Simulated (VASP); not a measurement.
Write the native input for VASP 6.6.1 that does the following.

| Item | Value |
| --- | --- |
| Task | single point |
| Functional | PBEsol |
| Potentials or basis | VASP PAW PBE potentials, release 64 (Hf_pv) |
| Cutoff | 500 eV |
| k mesh | 6 × 6 × 6 |
| Occupations | fermi-dirac, width 0.1 eV |
| Spin | no spin polarisation |
| Dipole correction | no |
| Further INCAR settings | ALGO = Normal; EDIFF = 1e-06; NBANDS = 11 |

The structure of Hf lies in POSCAR:

```
Hf
1.0
    3.9785712500      0.0000000000      0.0000000000
    0.0000000000      3.9785712500      0.0000000000
    0.0000000000      0.0000000000      3.9785712500
Hf
1
Direct
    0.0000000000      0.0000000000      0.0000000000
```

This isn't the form of Hf at room conditions, which is hcp.

These files were run (other wordings do the same):

INCAR

```
PREC = Accurate
ENCUT = 500
EDIFF = 1E-6
ISMEAR = -1
SIGMA = 0.1
LREAL = False
LASPH = True
NELM = 120
ALGO = Normal
ISIF = 2
LWAVE = False
LCHARG = True
GGA = PS
LELF = True
LVHAR = True
NBANDS = 11
GGA_COMPAT = False
```

KPOINTS

```
regular mesh
0
Gamma
  6 6 6
```

Potentials or basis: VASP PAW PBE potentials, release 64 (Hf_pv).

Command:

```console
$ cat potpaw_PBE.64/Hf_pv/POTCAR > POTCAR
$ mpirun -np 1 vasp_std > vasp.out
```

It gave:

```yaml
Pressure: -11.5 GPa
Band_gap_on_the_k_mesh: zero (bands 5 and 6 overlap by 0.69 eV)
```

Caveat: the cell stands under tension; the PAW data sets were made with another functional, which shifts forces and pressure a little; spin-orbit coupling is left out, which moves the levels of the heavy elements.

Run time: 21 s on 1 thread of Intel Xeon 8259CL, on a shared host, peak memory 0.16 GiB.
